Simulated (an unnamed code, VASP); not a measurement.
# Sn3As: VASP beside the unnamed code

The input INCAR:

```
SYSTEM = Sn3As
  ALGO = Normal
  EDIFF = 1E-7
  ENCUT = 520
  GGA = PE
  ISIF = 2
  ISMEAR = 0
  LASPH = .TRUE.
  LCHARG = .FALSE.
  LREAL = .FALSE.
  LWAVE = .FALSE.
  NBANDS = 32
  NELM = 80
  PREC = Accurate
  SIGMA = 0.1
```

KPOINTS

```
k-points
0
G
  4 4 4
  0 0 0
```

File POSCAR:

```
Sn3As
1.0
    4.5456305900      0.0000000000      0.0000000000
    0.0000000000      4.5456305900      0.0000000000
    0.0000000000      0.0000000000      4.5456305900
Sn As
3 1
Direct
    0.5000000000      0.0000000000      0.5000000000
    0.0000000000      0.5000000000      0.5000000000
    0.5000000000      0.5000000000      0.0000000000
    0.0000000000      0.0000000000      0.0000000000
```

Input for the unnamed code:

```yaml
crystal:
  lattice:
    - [4.54563059, 0.0, 0.0]
    - [0.0, 4.54563059, 0.0]
    - [0.0, 0.0, 4.54563059]
  atoms:
    - { symbol: Sn, position: [0.5, 0.0, 0.5] }
    - { symbol: Sn, position: [0.0, 0.5, 0.5] }
    - { symbol: Sn, position: [0.5, 0.5, 0.0] }
    - { symbol: As, position: [0.0, 0.0, 0.0] }
basis:
  ecutwfc: 420
kpoints:
  mp_grid: { grid: [4, 4, 4] }
hamiltonian:
  xc: pbe
scf:
  occupations: { method: gaussian, width: 0.1 }
  lower_state_search: "off"
output:
  forces: true
  stress: true
  eigenvalues: true
```

Change from the starting cell: species swapped into the Pt3Pb type (Pm-3m, No. 221).

Alike in both runs: task single point; functional PBE; k mesh 4 × 4 × 4; occupations gaussian, width 0.1 eV; no spin polarisation.

|  | VASP | unnamed code |
| --- | --- | --- |
| version | VASP 6.6.1 | unnamed code |
| potentials or method | VASP PAW PBE potentials, release 64 (Sn_d, As) | scalar-relativistic, plane waves, PAW |
| plane-wave cutoff (eV) | 520 | 420 |
| valence electrons in the cell | 47 | 57 |

```csv
,VASP,unnamed code,unnamed code less VASP
gap on the k mesh at the Fermi level (eV),none,none,-
pressure (GPa),6.0,6.0,+0.03
```

A gap of «none» marks a metal or a gap that the smearing closes. The functional is the same, so the differences come from potentials, cutoffs and numerics. VASP's potentials hold 47 valence electrons a cell and the unnamed code's 57, so a difference there can come from the potentials and not from the codes.

Time and hardware:

- unnamed code: 4 s of wall time on 1 thread of an Intel Xeon Platinum 8259CL (Skylake/Cascade Lake), started by `dft run input.yaml --threads 1 --pin off --max-ram 2560MiB --backend cpu --events-out ev --progress --plain --runs-dir out`.

Each time is that of a single run on a host shared with other jobs, which can slow it. A run may also have computed things that aren't shown. The unnamed code was a development build. These times show the scale of the cost.
